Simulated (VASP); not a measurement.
NaCd4P3:

```
Na Cd P
1.0
     2.15160    3.72668    0.00000
    -2.15160    3.72668    0.00000
     0.00000   -2.48445   10.84544
Na Cd P
1 4 3
Direct
  0.50000 0.50000 0.50000
  0.09568 0.09568 0.28704
  0.90432 0.90432 0.71296
  0.29908 0.29908 0.89724
  0.70092 0.70092 0.10276
  0.22053 0.22053 0.66159
  0.77947 0.77947 0.33841
  0.00000 0.00000 0.00000
```

Base run:

```yaml
Program: VASP 6.6.1
Functional: PBE
Potentials_or_basis: VASP PAW PBE potentials, release 64 (Na_pv, Cd, P)
Cutoff: 520 eV
k_mesh: 5 × 5 × 5
Occupations: fermi-dirac, width 0.1 eV
Spin: no spin polarisation
```

Its results: band gap on the k mesh zero (filled and empty bands touch); pressure 4.1 GPa; largest force 0.252 eV/Å.

Q: The run is repeated on the same cell with these changes: further incar settings from ALGO = Normal; EDIFF = 1e-06; NBANDS = 45 to ALGO = Normal; EDIFF = 1e-07; NBANDS = 45; dispersion from none to D4. What comes out?

A: Band gap on the k mesh zero (filled and empty bands touch); pressure 1.8 GPa; largest force 0.233 eV/Å.

Caveats: semilocal functionals underestimate gaps, and a narrow one can read as zero; the cell stands under pressure (at least some runs).

Wall-clock times with 8 atoms in the input: PBE+D4 single point, 2.6 min; PBE single point, 2.8 min. They ran on one MPI rank of Intel Xeon Platinum 8559C (Emerald Rapids). Launch command: `mpirun -np 1 vasp_std > vasp.out`. Each time covers all that its run computed. The hosts were shared, so the times are rough.
